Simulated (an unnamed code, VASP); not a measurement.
I: VASP beside the unnamed code

```
I
1.0
     0.00000    2.29618    3.70360
     2.19598    0.00000    3.70360
     2.19598    2.29618    0.00000
I
1
Direct
  0.00000 0.00000 0.00000
```

Alike in both runs: functional PBEsol; k mesh 11 × 11 × 11; occupations gaussian, width 0.05 eV; no spin polarisation.

The unnamed code relaxed the structure, and its values are those at the end. VASP's run is a single point on that final structure, the one shown.

|  | VASP | unnamed code |
| --- | --- | --- |
| version | VASP 6.6.1 | unnamed code |
| potentials or method | VASP PAW PBE potentials, release 64 (I), cutoff 500 eV | plane waves, PAW |
| valence electrons in the cell | 7 | 17 |

```tsv
	VASP	unnamed code	unnamed code less VASP
pressure (GPa)	0.0	0.0	0.00
```

VASP's potentials were made for PBE, not for PBEsol. VASP's potentials hold 7 valence electrons a cell and the unnamed code's 17, so a difference there can come from the potentials and not from the codes.

Neither program's run includes spin-orbit coupling.
